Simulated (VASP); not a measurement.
# WC2 (P6/mmm) in VASP: single point with PBE

Aim: the single point of WC2 with PBE.

Everything below comes from runs of VASP 6.6.1. Logs are shortened: lines on timing, memory, paths and dates and some standing lists are left out, and cuts for length are marked.

### Step 1. The cell of the first run

It takes space group P6/mmm (No. 191, hexagonal). Conventional cell: a = 3.333 Å, b = 3.333 Å, c = 2.799 Å, α = 90.00°, β = 90.00°, γ = 120.00°. Within 3.1 Å of W (site symmetry 6/mmm) lie 12 C at 2.38 Å and 2 W at 2.80 Å. C (site symmetry -6m2) has 3 C at 1.92 Å and 6 W at 2.38 Å within 2.6 Å.

### Step 2. Single point, PBE

The input, INCAR:

```
SYSTEM = WC2
ALGO = Normal ; EDIFF = 1E-6
ENCUT = 1300 ; GGA = PE
GGA_COMPAT = .FALSE. ; ISIF = 2
ISMEAR = 0 ; LASPH = .TRUE.
LCHARG = .FALSE. ; LREAL = .FALSE.
LWAVE = .FALSE. ; NBANDS = 18
NELM = 120 ; PREC = Accurate
SIGMA = 0.1
```

The input, KPOINTS:

```
k-points
0
G
  15 15 16
  0 0 0
```

The input, POSCAR:

```
WC2
1.0
    3.3330770394      0.0000000000      0.0000000000
   -1.6665385197      2.8865293889      0.0000000000
    0.0000000000      0.0000000000      2.7987522130
W C
1 2
Direct
    0.0000000000      0.0000000000      0.0000000000
    0.3333333333      0.6666666667      0.5000000000
    0.6666666667      0.3333333333      0.5000000000
```

Potentials or basis: VASP PAW PBE potentials, release 64 (W_sv, C_h).

On the command line:

```console
$ cat potpaw_PBE.64/W_sv/POTCAR potpaw_PBE.64/C_h/POTCAR > POTCAR
$ mpirun -np 1 vasp_std > vasp.out
```

OUTCAR:

```text
SYSTEM = WC2
   EDIFF = 1E-6
   ENCUT = 1300
   GGA = PE
   ISIF = 2
   ISMEAR = 0
   LASPH = .TRUE.
   LREAL = .FALSE.
   NELM = 120
   PREC = Accurate

 ion  position               nearest neighbor table
   1  0.000  0.000  0.000-   2 2.38   3 2.38   2 2.38   3 2.38   3 2.38   3 2.38   2 2.38   2 2.38
                             3 2.38   3 2.38   2 2.38   2 2.38
   2  0.333  0.667  0.500-   1 2.38   1 2.38   1 2.38   1 2.38   1 2.38   1 2.38
   3  0.667  0.333  0.500-   1 2.38   1 2.38   1 2.38   1 2.38   1 2.38   1 2.38

  LATTYP: Found a hexagonal cell.
 ALAT       =     3.3330770394
 C/A-ratio  =     0.8396902262

  Lattice vectors:

 A1 = (   3.3330770394,   0.0000000000,   0.0000000000)
 A2 = (  -1.6665385197,   2.8865293889,   0.0000000000)
 A3 = (   0.0000000000,   0.0000000000,   2.7987522130)

Analysis of symmetry for initial positions (statically):
=====================================================================
 Subroutine PRICEL returns:
 Original cell was already a primitive cell.

 Routine SETGRP: Setting up the symmetry group for a
 hexagonal supercell.

 Subroutine GETGRP returns: Found 24 space group operations
 (whereof 24 operations were pure point group operations)
 out of a pool of 24 trial point group operations.

The static configuration has the point symmetry D_6h.

Analysis of symmetry for dynamics (positions and initial velocities):
=====================================================================
 Subroutine PRICEL returns:
 Original cell was already a primitive cell.

 Routine SETGRP: Setting up the symmetry group for a
 hexagonal supercell.

 Subroutine GETGRP returns: Found 24 space group operations
 (whereof 24 operations were pure point group operations)
 out of a pool of 24 trial point group operations.

The dynamic configuration has the point symmetry D_6h.

 Subroutine INISYM returns: Found 24 space group operations
 (whereof 24 operations are pure point group operations),
 and found     1 'primitive' translations

----------------------------------------------------------------------------------------

                                     Primitive cell

  volume of cell :      26.9269

  direct lattice vectors                    reciprocal lattice vectors
     3.333077039  0.000000000  0.000000000     0.300023068  0.173218399  0.000000000
    -1.666538520  2.886529389  0.000000000     0.000000000  0.346436798  0.000000000
     0.000000000  0.000000000  2.798752213     0.000000000  0.000000000  0.357302085

  length of vectors
     3.333077039  3.333077039  2.798752213     0.346436798  0.346436798  0.357302085

  position of ions in fractional coordinates (direct lattice)
     0.000000000  0.000000000  0.000000000
     0.333333333  0.666666667  0.500000000
     0.666666667  0.333333333  0.500000000

  ion indices of the primitive-cell ions
   primitive index   ion index
                 1           1
                 2           2
                 3           3

----------------------------------------------------------------------------------------

 KPOINTS: k-points

Automatic generation of k-mesh.
 Grid dimensions read from file:
 generate k-points for:   15   15   16

 Generating k-lattice:

  Cartesian coordinates                     Fractional coordinates (reciprocal lattice)
     0.020001538  0.011547893  0.000000000     0.066666667  0.000000000  0.000000000
     0.000000000  0.023095787  0.000000000     0.000000000  0.066666667  0.000000000
     0.000000000  0.000000000  0.022331380     0.000000000  0.000000000  0.062500000

  Length of vectors
     0.023095787  0.023095787  0.022331380

  Shift w.r.t. Gamma in fractional coordinates (k-lattice)
     0.000000000  0.000000000  0.000000000

 Subroutine IBZKPT returns following result:
 ===========================================

 Found    243 irreducible k-points:

 Following reciprocal coordinates:
            Coordinates               Weight
  0.000000  0.000000  0.000000      1.000000
  0.066667  0.000000  0.000000      6.000000
  0.133333  0.000000  0.000000      6.000000
  0.200000  0.000000  0.000000      6.000000
  0.266667  0.000000  0.000000      6.000000
  0.333333 -0.000000  0.000000      6.000000
[... 16 lines left out ...]
  0.333333  0.200000  0.000000     12.000000
  0.400000  0.200000  0.000000      6.000000
 [... further k-points ...]
   k-points           NKPTS =    243   k-points in BZ     NKDIM =    243   number of bands    NBANDS=     18
   number of dos      NEDOS =    301   number of ions     NIONS =      3
   total plane-waves  NPLWV =  57600
   dimension x,y,z NGX =    40 NGY =   40 NGZ =   36
   dimension x,y,z NGXF=    80 NGYF=   80 NGZF=   72
   ions per type =               1   2
   NGX,Y,Z   is equivalent  to a cutoff of  19.95, 19.95, 21.38 a.u.
   NGXF,Y,Z  is equivalent  to a cutoff of  39.90, 39.90, 42.77 a.u.
 SYSTEM =  WC2
   PREC   = accura    normal or accurate (medium, high low for compatibility)
   ISTART =      0    job   : 0-new  1-cont  2-samecut
   ICHARG =      2    charge: 1-file 2-atom 10-const
   ISPIN  =      1    spin polarized calculation?
   LNONCOLLINEAR =      F non collinear calculations
   LSORBIT =      F    spin-orbit coupling
   LASPH  =      T    aspherical Exc in radial PAW
   ENCUT  = 1300.0 eV  95.55 Ry    9.77 a.u.   9.80  9.80  8.23*2*pi/ulx,y,z
   NELM   =    120;   NELMIN=  2; NELMDL= -5     # of ELM steps
   EDIFF  = 0.1E-05   stopping-criterion for ELM
   LREAL  =      F    real-space projection
   EDIFFG = 0.1E-04   stopping-criterion for IOM
   NSW    =      0    number of steps for IOM
   IBRION =     -1    ionic relax: 0-MD 1-quasi-New 2-CG
   NFREE  =      0    steps in history (QN), initial steepest desc. (CG)
   ISIF   =      2    stress and relaxation
   ISYM   =      2    0-nonsym 1-usesym 2-fastsym
   POTIM  = 0.5000    time-step for ionic-motion
   TEBEG  =    0.0;   TEEND  =   0.0 temperature during run
   PSTRESS=    0.0 pullay stress
   NELECT =      22.0000    total number of electrons
   NUPDOWN=      -1.0000    fix difference up-down
   EMIN   =  10.00;   EMAX   =-10.00  energy-range for DOS
   EFERMI =   0.00;   METHOD = LEGACY
   ISMEAR =     0;   SIGMA  =   0.10  broadening in eV -4-tet -1-fermi 0-gaus
   EFERMI_NEDOS =   21; number of points for ismear=-14 and -15
   IALGO  =     38    algorithm
   IMIX   =      4    mixing-type and parameters
     AMIX     =   0.40;   BMIX     =  1.00
     AMIX_MAG =   1.60;   BMIX_MAG =  1.00
  volume/ion in A,a.u.               =       8.98        60.57
  Fermi-wavevector in a.u.,A,eV,Ry     =   1.530455  2.892140 31.868809  2.342291
  Thomas-Fermi vector in A             =   2.637935
   LORBIT       =      0    0 simple, 1 ext, 2 COOP (PROOUT), +10 PAW based schemes
   GGA     = PE    functional components
   LHFCALC =     F    Hartree Fock is set to
   AEXX    =    0.0000 exact exchange contribution
   IVDW    =     0    specifies the selected vdW correction
   LEPSILON=     F    determine dielectric tensor
   LRPA    =     F    only Hartree local field effects (RPA)
 non-spin polarized calculation
 Gauss-broadening in eV      SIGMA  =   0.10
  energy-cutoff  :     1300.00
  volume of cell :       26.93
 maximum number of plane-waves:      2883
 NGX is ok and might be reduce to    40

 number of electron      22.0000000 magnetization

 Free energy of the ion-electron system (eV)
  ---------------------------------------------------
  ext. energy  EPLUGINS =         0.00000000
  ---------------------------------------------------
  free energy    TOTEN  =       -25.08646737 eV

  energy without entropy =      -25.07627999  energy(sigma->0) =      -25.08137368

 E-fermi :  12.3812     XC(G=0): -13.8104

 val. band max:       12.3724997412   @ k =   0.4667   0.0667   0.1875
 cond. band min:      12.3968084892   @ k =   0.2667   0.1333   0.1875
 fundamental gap:      0.0243087480
 Fermi energy:        12.3812276745

 k-point     1 :       0.0000    0.0000    0.0000
  band No.  band energies     occupation
      1     -62.7372      2.00000
      2     -26.8758      2.00000
      3     -26.8758      2.00000
      4     -26.6566      2.00000
      5      -5.3468      2.00000
      6       5.0545      2.00000
[... 10 lines left out ...]
     17      15.9146      0.00000
     18      18.6293      0.00000

 k-point     2 :       0.0667    0.0000    0.0000
  band No.  band energies     occupation
      1     -62.7368      2.00000
      2     -26.8862      2.00000
      3     -26.8783      2.00000
      4     -26.6555      2.00000
      5      -5.2626      2.00000
      6       4.5799      2.00000
[... 10 lines left out ...]
     17      16.1743      0.00000
     18      18.8003      0.00000

 k-point     3 :       0.1333    0.0000    0.0000
  band No.  band energies     occupation
      1     -62.7357      2.00000
      2     -26.9154      2.00000
      3     -26.8851      2.00000
      4     -26.6523      2.00000
      5      -5.0137      2.00000
      6       3.6608      2.00000
[... 10 lines left out ...]
     17      16.8184      0.00000
     18      19.2590      0.00000

 k-point     4 :       0.2000    0.0000    0.0000
  band No.  band energies     occupation
      1     -62.7341      2.00000
      2     -26.9580      2.00000
      3     -26.8953      2.00000
      4     -26.6476      2.00000
      5      -4.6112      2.00000
      6       2.6792      2.00000
[... 375 lines left out ...]
      4     -26.6318      2.00000
      5      -2.6076      2.00000
      6       0.3299      2.00000
[... 10 lines left out ...]
     17      19.2450      0.00000
     18      20.3153      0.00000

 k-point    23 :       0.3333    0.2000    0.0000
  band No.  band energies     occupation
      1     -62.7279      2.00000
      2     -27.0776      2.00000
      3     -26.9774      2.00000
      4     -26.6292      2.00000
      5      -1.8899      2.00000
      6      -0.3305      2.00000
[... 10 lines left out ...]
     17      19.6996      0.00000
     18      20.5807      0.00000

 k-point    24 :       0.4000    0.2000    0.0000
  band No.  band energies     occupation
      1     -62.7276      2.00000
      2     -27.0822      2.00000
      3     -26.9828      2.00000
      4     -26.6283      2.00000
      5      -1.3330      2.00000
      6      -0.8633      2.00000
[... 10 lines left out ...]
     17      19.9856      0.00000
     18      20.9690      0.00000

 [... further k-points ...]

------------------------ aborting loop because EDIFF is reached ----------------------------------------

  FORCE on cell =-STRESS in cart. coord.  units (eV):
  Direction    XX          YY          ZZ          XY          YZ          ZX
  --------------------------------------------------------------------------------------
  -------------------------------------------------------------------------------------
  Total        0.1309659      0.1309659      0.1862813     -0.0000000      0.0000000      0.0000000
  in kB        7.7926142      7.7926142     11.0839397     -0.0000000      0.0000000      0.0000000
  external PRESSURE =       8.8897227 kB  Pullay stress =       0.0000000 kB

 VOLUME and BASIS-vectors are now :
 -----------------------------------------------------------------------------
  energy-cutoff  :     1300.00
  volume of cell :       26.93
      direct lattice vectors                 reciprocal lattice vectors
     3.333077039  0.000000000  0.000000000     0.300023068  0.173218399  0.000000000
    -1.666538520  2.886529389  0.000000000     0.000000000  0.346436798  0.000000000
     0.000000000  0.000000000  2.798752213     0.000000000  0.000000000  0.357302085

 POSITION                                       TOTAL-FORCE (eV/Angst)
 -----------------------------------------------------------------------------------
      0.00000      0.00000      0.00000        -0.000000      0.000000     -0.000000
     -0.00000      1.92435      1.39938        -0.000000      0.000000     -0.000000
      1.66654      0.96218      1.39938         0.000000      0.000000      0.000000
 -----------------------------------------------------------------------------------
    total drift:                                0.000000     -0.000000      0.000000

  FREE ENERGIE OF THE ION-ELECTRON SYSTEM (eV)
  ---------------------------------------------------
  free  energy   TOTEN  =       -25.0864673742 eV

  energy  without entropy=      -25.0762799925  energy(sigma->0) =      -25.08137368
```

It took 2.9 min on 1 thread of Intel Xeon 6975P-C (Granite Rapids), shared host; peak memory 0.56 GiB.

What came out:

```
Free energy            : -25.0865 eV
Pressure               : 0.9 GPa
Band gap on the k mesh : zero (bands 11 and 12 overlap by 4.01 eV)
```

Caveat: spin-orbit coupling is left out, which moves the levels of the heavy elements.

The gap in the log of VASP goes by the Fermi energy; the results here count the filled bands.